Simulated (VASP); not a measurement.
A run of VASP 6.6.1 is set up as follows.

INCAR

```
PREC = Accurate
ENCUT = 520
EDIFF = 1E-6
ISMEAR = 0
SIGMA = 0.02
LREAL = F
LASPH = T
NELM = 120
ALGO = Normal
ISIF = 2
LWAVE = F
LCHARG = F
LDIPOL = T
IDIPOL = 3
DIPOL = 0.5 0.5 0.506
GGA = PE
IVDW = 12
NBANDS = 18
GGA_COMPAT = F
NELMDL = -8
```

The input KPOINTS:

```
Automatic mesh
0
Gamma
  9 9 1
```

Contents of POSCAR:

```
InH2N
1.0
    3.4024569019      0.0000000000      0.0000000000
   -1.7012284509      2.9466141123      0.0000000000
    0.0000000000      0.0000000000     32.0000000000
In N H
1 1 2
Direct
    0.3333333333      0.6666666667      0.5136048630
    0.6666666667      0.3333333333      0.4865970307
    0.3333333333      0.6666666667      0.5673344922
    0.6666666667      0.3333333333      0.4546511141
```

Potentials or basis: VASP PAW PBE potentials, release 64 (In_d, N, H).

Run with:

```sh
$ cat potpaw_PBE.64/In_d/POTCAR potpaw_PBE.64/N/POTCAR potpaw_PBE.64/H/POTCAR > POTCAR
$ mpirun -np 1 vasp_std > vasp.out
```

Question: Predict the band gap on the k mesh.

Answer: 2.38 eV.

Question: What does it give for the dispersion energy per atom?

Answer: -0.079 eV.

Question: Estimate the largest force.

Answer: 0.044 eV/Å.

Forces in eV/Å, atoms in the order of the input:
```
In   0.000  0.000  0.044
N    0.000  0.000 -0.031
H    0.000  0.000 -0.014
H    0.000  0.000  0.000
```

Caveat: the cell differs from its parent crystal (biaxial strain -0.040, then relaxed in part); spin-orbit coupling is left out, which moves the levels of the heavy elements.

Cost: the PBE+D3(BJ) single point behind this (4 atoms in its input) took 4.6 min of wall time on one MPI rank of Intel Xeon (Emerald Rapids). The host was shared with other jobs, which can slow a run.
